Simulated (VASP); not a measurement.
# Hf2S (P6_3/mmc) in VASP: notebook

The runs below take Hf2S through single point, with r2SCAN.

Program: VASP 6.6.1. These are calculated values, not measurements. Logs are shortened: lines on timing, memory, paths and dates and some standing lists are left out, and cuts for length are marked.

### 1 The cell of the first run

It takes space group P6_3/mmc (No. 194, hexagonal). Conventional cell: a = 3.342 Å, b = 3.342 Å, c = 11.656 Å, α = 90.00°, β = 90.00°, γ = 120.00°. Within 3.5 Å of Hf (site symmetry 3m) lie 3 S at 2.60 Å and 10 Hf at 3.03 to 3.49 Å. Within 3.4 Å of S (site symmetry -6m2) lie 6 Hf at 2.60 Å and 6 S at 3.34 Å.

### 2 Single point, r2SCAN (18.80 Å³/atom)

File POSCAR:

```
Hf2S
1.0
    3.3424295606      0.0000000000      0.0000000000
   -1.6712147803      2.8946289098      0.0000000000
    0.0000000000      0.0000000000     11.6560423184
Hf S
4 2
Direct
    0.6666666667      0.3333333333      0.8997517107
    0.3333333333      0.6666666667      0.3997517107
    0.6666666667      0.3333333333      0.6002482893
    0.3333333333      0.6666666667      0.1002482893
    0.0000000000      0.0000000000      0.7500000000
    0.0000000000      0.0000000000      0.2500000000
```

File INCAR.step1:

```
PREC = Accurate ; ENCUT = 520
ISMEAR = 0 ; SIGMA = 0.1
LREAL = False ; LASPH = True
NELM = 80 ; NBANDS = 35
GGA = PE ; ALGO = Normal
EDIFF = 1E-4 ; LWAVE = True
LCHARG = False
```

File INCAR.step2:

```
PREC = Accurate ; ENCUT = 520
EDIFF = 1E-6 ; ISMEAR = 0
SIGMA = 0.1 ; LREAL = False
LASPH = True ; NELM = 80
ALGO = Normal ; ISIF = 2
LWAVE = False ; LCHARG = True
METAGGA = R2SCAN ; LMIXTAU = True
LELF = True ; LVHAR = True
NBANDS = 35 ; ISTART = 1
```

File KPOINTS:

```
Automatic mesh
0
Gamma
  12 12 4
```

Potentials or basis: VASP PAW PBE potentials, release 64 (Hf_pv, S).

Command:

```console
$ cat potpaw_PBE.64/Hf_pv/POTCAR potpaw_PBE.64/S/POTCAR > POTCAR
$ cp INCAR.step1 INCAR
$ mpirun -np 1 vasp_std > vasp.out
$ cp INCAR.step2 INCAR
$ mpirun -np 1 vasp_std > vasp.out
```

OUTCAR:

```text
PREC = Accurate
   ENCUT = 520
   EDIFF = 1E-6
   ISMEAR = 0
   LREAL = False
   LASPH = True
   NELM = 80
   ISIF = 2
   METAGGA = R2SCAN
   ISTART = 1

 ion  position               nearest neighbor table
   1  0.667  0.333  0.900-   5 2.60   5 2.60   5 2.60   4 3.03   4 3.03   4 3.03   3 3.49
   2  0.333  0.667  0.400-   6 2.60   6 2.60   6 2.60   3 3.03   3 3.03   3 3.03   4 3.49
   3  0.667  0.333  0.600-   5 2.60   5 2.60   5 2.60   2 3.03   2 3.03   2 3.03   1 3.49
   4  0.333  0.667  0.100-   6 2.60   6 2.60   6 2.60   1 3.03   1 3.03   1 3.03   2 3.49
   5  0.000  0.000  0.750-   1 2.60   3 2.60   1 2.60   3 2.60   1 2.60   3 2.60
   6  0.000  0.000  0.250-   2 2.60   4 2.60   2 2.60   4 2.60   2 2.60   4 2.60

  LATTYP: Found a hexagonal cell.
 ALAT       =     3.3424295606
 C/A-ratio  =     3.4872963235

  Lattice vectors:

 A1 = (   3.3424295606,   0.0000000000,   0.0000000000)
 A2 = (  -1.6712147803,   2.8946289098,   0.0000000000)
 A3 = (   0.0000000000,   0.0000000000,  11.6560423184)

Analysis of symmetry for initial positions (statically):
=====================================================================
 Subroutine PRICEL returns:
 Original cell was already a primitive cell.

 Routine SETGRP: Setting up the symmetry group for a
 hexagonal supercell.

 Subroutine GETGRP returns: Found 24 space group operations
 (whereof 12 operations were pure point group operations)
 out of a pool of 24 trial point group operations.

The static configuration has the point symmetry D_3d.
 The point group associated with its full space group is D_6h.

Analysis of symmetry for dynamics (positions and initial velocities):
=====================================================================
 Subroutine PRICEL returns:
 Original cell was already a primitive cell.

 Routine SETGRP: Setting up the symmetry group for a
 hexagonal supercell.

 Subroutine GETGRP returns: Found 24 space group operations
 (whereof 12 operations were pure point group operations)
 out of a pool of 24 trial point group operations.

The dynamic configuration has the point symmetry D_3d.
 The point group associated with its full space group is D_6h.

 Subroutine INISYM returns: Found 24 space group operations
 (whereof 12 operations are pure point group operations),
 and found     1 'primitive' translations

----------------------------------------------------------------------------------------

                                     Primitive cell

  volume of cell :     112.7733

  direct lattice vectors                    reciprocal lattice vectors
     3.342429561  0.000000000  0.000000000     0.299183567  0.172733713  0.000000000
    -1.671214780  2.894628910  0.000000000     0.000000000  0.345467426  0.000000000
     0.000000000  0.000000000 11.656042318     0.000000000  0.000000000  0.085792413

  length of vectors
     3.342429561  3.342429561 11.656042318     0.345467426  0.345467426  0.085792413

  position of ions in fractional coordinates (direct lattice)
     0.666666667  0.333333333  0.899751711
     0.333333333  0.666666667  0.399751711
     0.666666667  0.333333333  0.600248289
     0.333333333  0.666666667  0.100248289
     0.000000000  0.000000000  0.750000000
     0.000000000  0.000000000  0.250000000

  ion indices of the primitive-cell ions
   primitive index   ion index
                 1           1
                 2           2
                 3           3
                 4           4
                 5           5
                 6           6

----------------------------------------------------------------------------------------

 KPOINTS: Automatic mesh

Automatic generation of k-mesh.
 Grid dimensions read from file:
 generate k-points for:   12   12    4

 Generating k-lattice:

  Cartesian coordinates                     Fractional coordinates (reciprocal lattice)
     0.024931964  0.014394476  0.000000000     0.083333333  0.000000000  0.000000000
     0.000000000  0.028788952  0.000000000     0.000000000  0.083333333  0.000000000
     0.000000000  0.000000000  0.021448103     0.000000000  0.000000000  0.250000000

  Length of vectors
     0.028788952  0.028788952  0.021448103

  Shift w.r.t. Gamma in fractional coordinates (k-lattice)
     0.000000000  0.000000000  0.000000000

 Subroutine IBZKPT returns following result:
 ===========================================

 Found     57 irreducible k-points:

 Following reciprocal coordinates:
            Coordinates               Weight
  0.000000  0.000000  0.000000      1.000000
  0.083333  0.000000  0.000000      6.000000
  0.166667  0.000000  0.000000      6.000000
  0.250000  0.000000  0.000000      6.000000
  0.333333 -0.000000  0.000000      6.000000
  0.416667 -0.000000  0.000000      6.000000
[... 16 lines left out ...]
  0.250000  0.000000  0.250000     12.000000
  0.333333 -0.000000  0.250000     12.000000
 [... further k-points ...]
   k-points           NKPTS =     57   k-points in BZ     NKDIM =     57   number of bands    NBANDS=     35
   number of dos      NEDOS =    301   number of ions     NIONS =      6
   total plane-waves  NPLWV =  70560
   dimension x,y,z NGX =    28 NGY =   28 NGZ =   90
   dimension x,y,z NGXF=    56 NGYF=   56 NGZF=  180
   ions per type =               4   2
   NGX,Y,Z   is equivalent  to a cutoff of  13.93, 13.93, 12.84 a.u.
   NGXF,Y,Z  is equivalent  to a cutoff of  27.85, 27.85, 25.67 a.u.
 SYSTEM =  unknown system
   PREC   = accura    normal or accurate (medium, high low for compatibility)
   ISTART =      1    job   : 0-new  1-cont  2-samecut
   ICHARG =      0    charge: 1-file 2-atom 10-const
   ISPIN  =      1    spin polarized calculation?
   LNONCOLLINEAR =      F non collinear calculations
   LSORBIT =      F    spin-orbit coupling
   LASPH  =      T    aspherical Exc in radial PAW
   ENCUT  =  520.0 eV  38.22 Ry    6.18 a.u.   6.21  6.21 21.67*2*pi/ulx,y,z
   NELM   =     80;   NELMIN=  2; NELMDL=  0     # of ELM steps
   EDIFF  = 0.1E-05   stopping-criterion for ELM
   LREAL  =      F    real-space projection
[... 7 lines left out ...]
   TEBEG  =    0.0;   TEEND  =   0.0 temperature during run
   PSTRESS=    0.0 pullay stress
   NELECT =      52.0000    total number of electrons
   NUPDOWN=      -1.0000    fix difference up-down
   EMIN   =  10.00;   EMAX   =-10.00  energy-range for DOS
   EFERMI =   0.00;   METHOD = LEGACY
   ISMEAR =     0;   SIGMA  =   0.10  broadening in eV -4-tet -1-fermi 0-gaus
   EFERMI_NEDOS =   21; number of points for ismear=-14 and -15
   IALGO  =     38    algorithm
   IMIX   =      4    mixing-type and parameters
     AMIX     =   0.40;   BMIX     =  1.00
     AMIX_MAG =   1.60;   BMIX_MAG =  1.00
  volume/ion in A,a.u.               =      18.80       126.84
  Fermi-wavevector in a.u.,A,eV,Ry     =   1.264757  2.390045 21.764029  1.599611
  Thomas-Fermi vector in A             =   2.398046
   LORBIT       =      0    0 simple, 1 ext, 2 COOP (PROOUT), +10 PAW based schemes
   METAGGA = R2SCAN    functional components
   LHFCALC =     F    Hartree Fock is set to
   AEXX    =    0.0000 exact exchange contribution
   IVDW    =     0    specifies the selected vdW correction
   LEPSILON=     F    determine dielectric tensor
   LRPA    =     F    only Hartree local field effects (RPA)
 non-spin polarized calculation
 Gauss-broadening in eV      SIGMA  =   0.10
  energy-cutoff  :      520.00
  volume of cell :      112.77
 maximum number of plane-waves:      3068
 NGX is ok and might be reduce to    28

 number of electron      52.0000008 magnetization

 Free energy of the ion-electron system (eV)
  ---------------------------------------------------
  ext. energy  EPLUGINS =         0.00000000
  ---------------------------------------------------
  free energy    TOTEN  =      -203.66779989 eV

  energy without entropy =     -203.65410961  energy(sigma->0) =     -203.66095475

 E-fermi :   6.7277     XC(G=0): -12.2706

 val. band max:        6.7265982288   @ k =   0.0833   0.0833   0.2500
 cond. band min:       6.7305054791   @ k =   0.0833   0.0833   0.0000
 fundamental gap:      0.0039072504
 Fermi energy:         6.7276975803

 k-point     1 :       0.0000    0.0000    0.0000
  band No.  band energies     occupation
      1     -25.8608      2.00000
      2     -25.7320      2.00000
      3     -25.3622      2.00000
      4     -25.2630      2.00000
      5     -25.2630      2.00000
      6     -25.2529      2.00000
[... 27 lines left out ...]
     34       9.4037      0.00000
     35       9.6449      0.00000

 k-point     2 :       0.0833    0.0000    0.0000
  band No.  band energies     occupation
      1     -25.8496      2.00000
      2     -25.7236      2.00000
      3     -25.3932      2.00000
      4     -25.3077      2.00000
      5     -25.2721      2.00000
      6     -25.2618      2.00000
[... 27 lines left out ...]
     34       9.4058      0.00000
     35       9.4612      0.00000

 k-point     3 :       0.1667    0.0000    0.0000
  band No.  band energies     occupation
      1     -25.8193      2.00000
      2     -25.7021      2.00000
      3     -25.4692      2.00000
      4     -25.4015      2.00000
      5     -25.2961      2.00000
      6     -25.2855      2.00000
[... 27 lines left out ...]
     34       9.4350      0.00000
     35       9.4784      0.00000

 k-point     4 :       0.2500    0.0000    0.0000
  band No.  band energies     occupation
      1     -25.7813      2.00000
      2     -25.6793      2.00000
      3     -25.5657      2.00000
      4     -25.5089      2.00000
      5     -25.3533      2.00000
      6     -25.3278      2.00000
[... 27 lines left out ...]
     34       9.7427      0.00000
     35       9.7621      0.00000

 k-point     5 :       0.3333   -0.0000    0.0000
  band No.  band energies     occupation
      1     -25.7556      2.00000
      2     -25.6749      2.00000
      3     -25.6589      2.00000
      4     -25.6084      2.00000
      5     -25.4158      2.00000
      6     -25.3584      2.00000
[... 638 lines left out ...]
 k-point    22 :       0.1667    0.0000    0.2500
  band No.  band energies     occupation
      1     -25.8058      2.00000
      2     -25.7248      2.00000
      3     -25.4540      2.00000
      4     -25.4084      2.00000
      5     -25.2947      2.00000
      6     -25.2871      2.00000
[... 27 lines left out ...]
     34       9.2718      0.00000
     35       9.5219      0.00000

 k-point    23 :       0.2500    0.0000    0.2500
  band No.  band energies     occupation
      1     -25.7697      2.00000
      2     -25.6998      2.00000
      3     -25.5537      2.00000
      4     -25.5158      2.00000
      5     -25.3463      2.00000
      6     -25.3262      2.00000
[... 27 lines left out ...]
     34       9.6367      0.00000
     35       9.7445      0.00000

 k-point    24 :       0.3333   -0.0000    0.2500
  band No.  band energies     occupation
      1     -25.7463      2.00000
      2     -25.6927      2.00000
      3     -25.6478      2.00000
      4     -25.6158      2.00000
      5     -25.4070      2.00000
      6     -25.3675      2.00000
[... 27 lines left out ...]
     34       9.9371      0.00000
     35      10.3444      0.00000

 [... further k-points ...]

------------------------ aborting loop because EDIFF is reached ----------------------------------------

  FORCE on cell =-STRESS in cart. coord.  units (eV):
  Direction    XX          YY          ZZ          XY          YZ          ZX
  --------------------------------------------------------------------------------------
  -------------------------------------------------------------------------------------
  Total        2.5558080      2.5558080      2.4651025     -0.0000000      0.0000000      0.0000000
  in kB       36.3105258     36.3105258     35.0218672     -0.0000000      0.0000000      0.0000000
  external PRESSURE =      35.8809729 kB  Pullay stress =       0.0000000 kB

 VOLUME and BASIS-vectors are now :
 -----------------------------------------------------------------------------
  energy-cutoff  :      520.00
  volume of cell :      112.77
      direct lattice vectors                 reciprocal lattice vectors
     3.342429561  0.000000000  0.000000000     0.299183567  0.172733713  0.000000000
    -1.671214780  2.894628910  0.000000000     0.000000000  0.345467426  0.000000000
     0.000000000  0.000000000 11.656042318     0.000000000  0.000000000  0.085792413

 POSITION                                       TOTAL-FORCE (eV/Angst)
 -----------------------------------------------------------------------------------
      1.67121      0.96488     10.48754         0.000000     -0.000000     -0.011312
     -0.00000      1.92975      4.65952         0.000000      0.000000     -0.011312
      1.67121      0.96488      6.99652        -0.000000     -0.000000      0.011312
     -0.00000      1.92975      1.16850        -0.000000      0.000000      0.011312
      0.00000      0.00000      8.74203        -0.000000      0.000000     -0.000000
      0.00000      0.00000      2.91401         0.000000     -0.000000      0.000000
 -----------------------------------------------------------------------------------
    total drift:                               -0.000000     -0.000000      0.000000

  FREE ENERGIE OF THE ION-ELECTRON SYSTEM (eV)
  ---------------------------------------------------
  free  energy   TOTEN  =      -203.6677998876 eV

  energy  without entropy=     -203.6541096103  energy(sigma->0) =     -203.66095475
```

Run time: 14 min. Hardware: 1 thread of Intel Xeon Platinum 8259CL at 2.50GHz (Skylake/Cascade Lake), shared host; peak memory 0.39 GiB.

What came out:

* Free energy: -203.6678 eV
* Pressure: 3.6 GPa
* Largest force: 0.011 eV/Å
* Band gap on the k mesh: zero (bands 26 and 27 overlap by 0.93 eV)

Forces in eV/Å, atoms in the order of the input:
```
Hf   0.000  0.000 -0.011
Hf   0.000  0.000 -0.011
Hf   0.000  0.000  0.011
Hf   0.000  0.000  0.011
S    0.000  0.000  0.000
S    0.000  0.000  0.000
```

Stress tensor (GPa, compression positive):
```
3.63 0.00 0.00
0.00 3.63 0.00
0.00 0.00 3.50
```

Levels at points of the mesh, in eV from the Fermi level:
```
           k point  band 23  band 24  band 25  band 26  band 27  band 28  band 29  band 30
(0.00, 0.00, 0.00)    -1.94    -0.37    -0.03     0.44     0.44     0.54     0.54     0.86
(0.50, 0.00, 0.00)    -2.05    -1.57    -1.54    -1.05    -0.49     0.89     1.08     2.61
(0.00, 0.00, 0.50)    -1.42    -1.42     0.39     0.39     0.39     0.39     1.43     1.43
(0.50, 0.00, 0.50)    -2.00    -2.00    -1.30    -1.30     0.34     0.34     1.46     1.46
```

Caveat: the cell stands under pressure; the PAW data sets were made with another functional, which shifts forces and pressure a little; spin-orbit coupling is left out, which moves the levels of the heavy elements.

### 3 Single point, r2SCAN (biaxial strain in the a-b plane: +3.0 %)

File POSCAR:

```
Hf2S
1.0
    3.4828722355      0.0000000000      0.0000000000
   -1.7414361177      3.0162558340      0.0000000000
    0.0000000000      0.0000000000     11.5296137515
Hf S
4 2
Direct
    0.6666666667      0.3333333333      0.8993851948
    0.3333333333      0.6666666667      0.3993851948
    0.6666666667      0.3333333333      0.6006148052
    0.3333333333      0.6666666667      0.1006148052
    0.0000000000      0.0000000000      0.7500000000
    0.0000000000      0.0000000000      0.2500000000
```

File INCAR.step1:

```
PREC     = Accurate       # precision mode
ENCUT    = 520            # plane-wave cutoff, eV
ISMEAR   = 0              # smearing method
SIGMA    = 0.1            # smearing width, eV
LREAL    = False          # projectors in reciprocal space
LASPH    = True           # aspherical terms in the spheres
NELM     = 80             # most SCF steps
NBANDS   = 35             # bands
GGA      = PE             # functional
ALGO     = Normal         # electronic algorithm
EDIFF    = 1E-4           # SCF threshold, eV
LWAVE    = True           # write WAVECAR
LCHARG   = False          # write CHGCAR
```

File INCAR.step2:

```
PREC     = Accurate       # precision mode
ENCUT    = 520            # plane-wave cutoff, eV
EDIFF    = 1E-7           # SCF threshold, eV
ISMEAR   = 0              # smearing method
SIGMA    = 0.1            # smearing width, eV
LREAL    = False          # projectors in reciprocal space
LASPH    = True           # aspherical terms in the spheres
NELM     = 80             # most SCF steps
ALGO     = Normal         # electronic algorithm
ISIF     = 2              # what is computed and relaxed
LWAVE    = False          # write WAVECAR
LCHARG   = True           # write CHGCAR
METAGGA  = R2SCAN         # meta-GGA
LMIXTAU  = True         
LELF     = True           # ELF
LVHAR    = True         
NBANDS   = 35             # bands
ISTART   = 1
```

KPOINTS is that of step 2.

Potentials or basis: VASP PAW PBE potentials, release 64 (Hf_pv, S).

Command:

```console
$ cat potpaw_PBE.64/Hf_pv/POTCAR potpaw_PBE.64/S/POTCAR > POTCAR
$ cp INCAR.step1 INCAR
$ mpirun -np 1 vasp_std > vasp.out
$ cp INCAR.step2 INCAR
$ mpirun -np 1 vasp_std > vasp.out
```

It took 10 min on 1 thread of Intel Xeon 6975P-C (Granite Rapids), shared host; peak memory 0.4 GiB.

Results (log left out):

```
Free energy            : -203.5199 eV
Pressure               : -5.3 GPa
Largest force          : 0.058 eV/Å
Band gap on the k mesh : zero (bands 26 and 27 overlap by 0.75 eV)
```

Forces in eV/Å, atoms in the order of the input:
```
Hf   0.000  0.000 -0.058
Hf   0.000  0.000 -0.058
Hf   0.000  0.000  0.058
Hf   0.000  0.000  0.058
S    0.000  0.000  0.000
S    0.000  0.000  0.000
```

Stress tensor (GPa, compression positive):
```
-7.63  0.00  0.00
 0.00 -7.63  0.00
 0.00  0.00 -0.74
```

Levels at points of the mesh, in eV from the Fermi level:
```
           k point  band 24  band 25  band 26  band 27  band 28  band 29
(0.00, 0.00, 0.00)    -0.07    -0.04     0.26     0.26     0.41     0.41
(0.50, 0.00, 0.00)    -1.60    -1.42    -1.07    -0.48     0.73     1.32
(0.00, 0.00, 0.50)    -1.27     0.21     0.21     0.21     0.21     1.45
(0.50, 0.00, 0.50)    -1.85    -1.42    -1.42     0.46     0.46     1.24
```

Caveat: the cell differs from its parent crystal (biaxial strain in the a-b plane: +3.0 %); the stress differs along the axes, from -8 to -1 GPa; the PAW data sets were made with another functional, which shifts forces and pressure a little; spin-orbit coupling is left out, which moves the levels of the heavy elements.

The gap in the log of VASP goes by the Fermi energy; the results here count the filled bands.